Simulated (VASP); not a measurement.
# Co (P6_3/mmc) in VASP: single point with PBE

Aim: the single point of Co with PBE.

Everything below comes from runs of VASP 6.6.1. Logs are shortened: lines on timing, memory, paths and dates and some standing lists are left out, and cuts for length are marked.

## (1) The cell of the first run

It takes space group P6_3/mmc (No. 194, hexagonal). The conventional cell has a = 2.494 Å, b = 2.494 Å, c = 4.033 Å, α = 90.00°, β = 90.00°, γ = 120.00°. Within 3.3 Å of Co (site symmetry -6m2) lie 12 Co at 2.48 to 2.49 Å.

## (2) Single point, PBE, collinear spin, ferromagnetic start

INCAR

```
SYSTEM = Co
  PREC = Accurate
  ENCUT = 520
  EDIFF = 1E-7
  ISMEAR = 0
  SIGMA = 0.1
  LREAL = .False.
  LASPH = .True.
  NELM = 150
  ALGO = Fast
  ISIF = 2
  LWAVE = .False.
  LCHARG = .False.
  ISPIN = 2
  MAGMOM = 1.81 1.81
  LORBIT = 11
  LMAXMIX = 4
  GGA = PE
  NBANDS = 20
```

KPOINTS

```
Automatic mesh
0
Gamma
  21 21 10
  0 0 0
```

POSCAR

```
Co
1.0
    1.2467918830     -2.1595301614      0.0000000000
    1.2467918830      2.1595301614      0.0000000000
    0.0000000000      0.0000000000      4.0326813510
Co
2
Direct
    0.8333383621      0.1666616379      0.2500000000
    0.1666616379      0.8333383621      0.7500000000
```

Potentials or basis: VASP PAW PBE potentials, release 64 (Co).

On the command line:

```
$ cat potpaw_PBE.64/Co/POTCAR > POTCAR
$ mpirun -np 1 vasp_std > vasp.out
```

OUTCAR:

```text
SYSTEM = Co
   PREC = Accurate
   ENCUT = 520
   EDIFF = 1E-7
   ISMEAR = 0
   LREAL = .False.
   LASPH = .True.
   NELM = 150
   ISIF = 2
   ISPIN = 2
   LORBIT = 11
   GGA = PE

 ion  position               nearest neighbor table
   1  0.833  0.167  0.250-   2 2.48   2 2.48   2 2.48   2 2.48   2 2.48   2 2.48
   2  0.167  0.833  0.750-   1 2.48   1 2.48   1 2.48   1 2.48   1 2.48   1 2.48

  LATTYP: Found a hexagonal cell.
 ALAT       =     2.4936039215
 C/A-ratio  =     1.6172100614

  Lattice vectors:

 A1 = (   1.2467918830,  -2.1595301614,   0.0000000000)
 A2 = (   1.2467918830,   2.1595301614,   0.0000000000)
 A3 = (   0.0000000000,   0.0000000000,   4.0326813510)

Analysis of symmetry for initial positions (statically):
=====================================================================
 Subroutine PRICEL returns:
 Original cell was already a primitive cell.

 Routine SETGRP: Setting up the symmetry group for a
 hexagonal supercell.

 Subroutine GETGRP returns: Found  8 space group operations
 (whereof  4 operations were pure point group operations)
 out of a pool of 24 trial point group operations.

The static configuration has the point symmetry C_2h.
 The point group associated with its full space group is D_2h.

Analysis of symmetry for dynamics (positions and initial velocities):
=====================================================================
 Subroutine PRICEL returns:
 Original cell was already a primitive cell.

 Routine SETGRP: Setting up the symmetry group for a
 hexagonal supercell.

 Subroutine GETGRP returns: Found  8 space group operations
 (whereof  4 operations were pure point group operations)
 out of a pool of 24 trial point group operations.

The dynamic configuration has the point symmetry C_2h.
 The point group associated with its full space group is D_2h.

Analysis of structural, dynamic, and magnetic symmetry:
=====================================================================
 Subroutine PRICEL returns:
 Original cell was already a primitive cell.

 Routine SETGRP: Setting up the symmetry group for a
 hexagonal supercell.

 Subroutine GETGRP returns: Found  8 space group operations
 (whereof  4 operations were pure point group operations)
 out of a pool of 24 trial point group operations.

The overall configuration has the point symmetry C_2h.
 The point group associated with its full space group is D_2h.

 Subroutine INISYM returns: Found  8 space group operations
 (whereof  4 operations are pure point group operations),
 and found     1 'primitive' translations

----------------------------------------------------------------------------------------

                                     Primitive cell

  volume of cell :      21.7159

  direct lattice vectors                    reciprocal lattice vectors
     1.246791883 -2.159530161  0.000000000     0.401029239 -0.231531844  0.000000000
     1.246791883  2.159530161  0.000000000     0.401029239  0.231531844  0.000000000
     0.000000000  0.000000000  4.032681351     0.000000000  0.000000000  0.247973969

  length of vectors
     2.493603922  2.493603922  4.032681351     0.463067431  0.463067431  0.247973969

  position of ions in fractional coordinates (direct lattice)
     0.833338362  0.166661638  0.250000000
     0.166661638  0.833338362  0.750000000

  ion indices of the primitive-cell ions
   primitive index   ion index
                 1           1
                 2           2

----------------------------------------------------------------------------------------

 KPOINTS: Automatic mesh

Automatic generation of k-mesh.
 Grid dimensions read from file:
 generate k-points for:   21   21   10

 Generating k-lattice:

  Cartesian coordinates                     Fractional coordinates (reciprocal lattice)
     0.019096630 -0.011025326  0.000000000     0.047619048  0.000000000  0.000000000
     0.019096630  0.011025326  0.000000000     0.000000000  0.047619048  0.000000000
     0.000000000  0.000000000  0.024797397     0.000000000  0.000000000  0.100000000

  Length of vectors
     0.022050830  0.022050830  0.024797397

  Shift w.r.t. Gamma in fractional coordinates (k-lattice)
     0.000000000  0.000000000  0.000000000

 Subroutine IBZKPT returns following result:
 ===========================================

 Found    726 irreducible k-points:

 Following reciprocal coordinates:
            Coordinates               Weight
  0.000000  0.000000  0.000000      1.000000
  0.047619  0.000000  0.000000      4.000000
 -0.047619  0.047619  0.000000      2.000000
  0.095238  0.000000  0.000000      4.000000
 -0.095238  0.095238  0.000000      2.000000
  0.142857 -0.000000  0.000000      4.000000
[... 16 lines left out ...]
 -0.047619  0.095238  0.000000      4.000000
  0.095238  0.047619  0.000000      4.000000
 [... further k-points ...]
   k-points           NKPTS =    726   k-points in BZ     NKDIM =    726   number of bands    NBANDS=     20
   number of dos      NEDOS =    301   number of ions     NIONS =      2
   total plane-waves  NPLWV =  12000
   dimension x,y,z NGX =    20 NGY =   20 NGZ =   30
   dimension x,y,z NGXF=    40 NGYF=   40 NGZF=   60
   ions per type =               2
   NGX,Y,Z   is equivalent  to a cutoff of  13.33, 13.33, 12.37 a.u.
   NGXF,Y,Z  is equivalent  to a cutoff of  26.67, 26.67, 24.73 a.u.
 SYSTEM =  Co
   PREC   = accura    normal or accurate (medium, high low for compatibility)
   ISTART =      0    job   : 0-new  1-cont  2-samecut
   ICHARG =      2    charge: 1-file 2-atom 10-const
   ISPIN  =      2    spin polarized calculation?
   LNONCOLLINEAR =      F non collinear calculations
   LSORBIT =      F    spin-orbit coupling
   LASPH  =      T    aspherical Exc in radial PAW
   ENCUT  =  520.0 eV  38.22 Ry    6.18 a.u.   4.64  4.64  7.50*2*pi/ulx,y,z
   NELM   =    150;   NELMIN=  2; NELMDL= -5     # of ELM steps
   EDIFF  = 0.1E-06   stopping-criterion for ELM
   LREAL  =      F    real-space projection
   EDIFFG = 0.1E-05   stopping-criterion for IOM
   NSW    =      0    number of steps for IOM
   IBRION =     -1    ionic relax: 0-MD 1-quasi-New 2-CG
   NFREE  =      0    steps in history (QN), initial steepest desc. (CG)
   ISIF   =      2    stress and relaxation
   ISYM   =      2    0-nonsym 1-usesym 2-fastsym
   POTIM  = 0.5000    time-step for ionic-motion
   TEBEG  =    0.0;   TEEND  =   0.0 temperature during run
   PSTRESS=    0.0 pullay stress
   NELECT =      18.0000    total number of electrons
   NUPDOWN=      -1.0000    fix difference up-down
   EMIN   =  10.00;   EMAX   =-10.00  energy-range for DOS
   EFERMI =   0.00;   METHOD = LEGACY
   ISMEAR =     0;   SIGMA  =   0.10  broadening in eV -4-tet -1-fermi 0-gaus
   EFERMI_NEDOS =   21; number of points for ismear=-14 and -15
   IALGO  =     68    algorithm
   IMIX   =      4    mixing-type and parameters
     AMIX     =   0.40;   BMIX     =  1.00
     AMIX_MAG =   1.60;   BMIX_MAG =  1.00
  volume/ion in A,a.u.               =      10.86        73.27
  Fermi-wavevector in a.u.,A,eV,Ry     =   1.537824  2.906066 32.176452  2.364902
  Thomas-Fermi vector in A             =   2.644279
   LORBIT       =     11    0 simple, 1 ext, 2 COOP (PROOUT), +10 PAW based schemes
   GGA     = PE    functional components
   LHFCALC =     F    Hartree Fock is set to
   AEXX    =    0.0000 exact exchange contribution
   IVDW    =     0    specifies the selected vdW correction
   LEPSILON=     F    determine dielectric tensor
   LRPA    =     F    only Hartree local field effects (RPA)
 spin polarized calculation
 RMM-DIIS sequential band-by-band and
 Gauss-broadening in eV      SIGMA  =   0.10
  energy-cutoff  :      520.00
  volume of cell :       21.72
 maximum number of plane-waves:       602
   NGX =  9   NGY =  9   NGZ = 15

 number of electron      17.9999997 magnetization       3.2059631

 Free energy of the ion-electron system (eV)
  ---------------------------------------------------
  ext. energy  EPLUGINS =         0.00000000
  ---------------------------------------------------
  free energy    TOTEN  =       -14.07430145 eV

  energy without entropy =      -14.06505419  energy(sigma->0) =      -14.06967782

 E-fermi :  10.2363     XC(G=0): -13.3996

 val. band max:       10.2329861334   @ k =  -0.3333   0.2381   0.4000
 cond. band min:      10.2387840899   @ k =  -0.1905   0.4286   0.0000
 fundamental gap:      0.0057979565
 Fermi energy:        10.2363247647

 spin component 1

 k-point     1 :       0.0000    0.0000    0.0000
  band No.  band energies     occupation
      1       1.3443      1.00000
      2       5.1216      1.00000
      3       7.6351      1.00000
      4       7.6563      1.00000
      5       7.6564      1.00000
      6       7.9671      1.00000
[... 12 lines left out ...]
     19      36.1227      0.00000
     20      36.1229      0.00000
[... 507 lines left out ...]
 k-point    24 :       0.0952    0.0476    0.0000
  band No.  band energies     occupation
      1       1.8939      1.00000
      2       5.4362      1.00000
      3       7.2789      1.00000
      4       7.8367      1.00000
      5       7.8662      1.00000
      6       7.9156      1.00000
[... 12 lines left out ...]
     19      36.0148      0.00000
     20      38.9381      0.00000

 [... further k-points ...]

 spin component 2

 k-point     1 :       0.0000    0.0000    0.0000
  band No.  band energies     occupation
      1       1.3338      1.00000
      2       6.0588      1.00000
      3       9.2608      1.00000
      4       9.2867      1.00000
      5       9.2868      1.00000
      6       9.6512      1.00000
[... 12 lines left out ...]
     19      36.4077      0.00000
     20      36.4079      0.00000
[... 507 lines left out ...]
 k-point    24 :       0.0952    0.0476    0.0000
  band No.  band energies     occupation
      1       1.8863      1.00000
      2       6.4208      1.00000
      3       8.8289      1.00000
      4       8.9634      1.00000
      5       9.4798      1.00000
      6       9.5727      1.00000
[... 12 lines left out ...]
     19      35.9885      0.00000
     20      39.1120      0.00000

 [... further k-points ...]

------------------------ aborting loop because EDIFF is reached ----------------------------------------

  FORCE on cell =-STRESS in cart. coord.  units (eV):
  Direction    XX          YY          ZZ          XY          YZ          ZX
  --------------------------------------------------------------------------------------
  -------------------------------------------------------------------------------------
  Total       -0.0899564     -0.0900719     -0.1087048      0.0000000     -0.0000000      0.0000000
  in kB       -6.6369045     -6.6454224     -8.0201427      0.0000000     -0.0000000      0.0000000
  external PRESSURE =      -7.1008232 kB  Pullay stress =       0.0000000 kB

 VOLUME and BASIS-vectors are now :
 -----------------------------------------------------------------------------
  energy-cutoff  :      520.00
  volume of cell :       21.72
      direct lattice vectors                 reciprocal lattice vectors
     1.246791883 -2.159530161  0.000000000     0.401029239 -0.231531844  0.000000000
     1.246791883  2.159530161  0.000000000     0.401029239  0.231531844  0.000000000
     0.000000000  0.000000000  4.032681351     0.000000000  0.000000000  0.247973969

 POSITION                                       TOTAL-FORCE (eV/Angst)
 -----------------------------------------------------------------------------------
      1.24679     -1.43971      1.00817         0.000000      0.000079     -0.000000
      1.24679      1.43971      3.02451         0.000000     -0.000079      0.000000
 -----------------------------------------------------------------------------------
    total drift:                                0.000000      0.000000      0.000000

  FREE ENERGIE OF THE ION-ELECTRON SYSTEM (eV)
  ---------------------------------------------------
  free  energy   TOTEN  =       -14.0743014512 eV

  energy  without entropy=      -14.0650541929  energy(sigma->0) =      -14.06967782

 total charge

# of ion       s       p       d       tot
------------------------------------------
    1        0.488   0.521   7.262   8.271
    2        0.488   0.521   7.262   8.271
--------------------------------------------------
tot          0.976   1.042  14.525  16.543

 magnetization (x)

# of ion       s       p       d       tot
------------------------------------------
    1       -0.015  -0.055   1.694   1.624
    2       -0.015  -0.055   1.694   1.624
--------------------------------------------------
tot         -0.030  -0.110   3.388   3.247
```

Wall time 18 min (1 thread of Intel Xeon 8259CL, shared host); peak memory 0.5 GiB.

Results:

```
Free energy                                           : -14.0743 eV
Pressure                                              : -0.7 GPa
Net moment                                            : 3.21 μB per cell
Site moments                                          : Co +1.62 μB
Valence electrons inside the program's atomic spheres : Co 8.27
```

Levels at points of the mesh, in eV from the Fermi level:
Spin up:
```
           k point  band 8  band 9  band 10  band 11  band 12  band 13  band 14  band 15
(0.00, 0.00, 0.00)   -1.93   -1.93    -0.83    -0.83    -0.06     6.36    21.98    24.53
(0.00, 0.00, 0.50)   -2.65   -1.14    -1.14    -1.14    -1.14    15.02    15.02    22.71
```
Spin down:
| k point | band 4 | band 5 | band 6 | band 7 | band 8 | band 9 | band 10 | band 11 |
| --- | --- | --- | --- | --- | --- | --- | --- | --- |
| (0.00, 0.00, 0.00) | -0.95 | -0.95 | -0.59 | -0.59 | -0.16 | -0.16 | -0.13 | 1.05 |
| (0.00, 0.00, 0.50) | -1.52 | -1.01 | -1.01 | -1.01 | -1.01 | 0.71 | 0.71 | 0.71 |
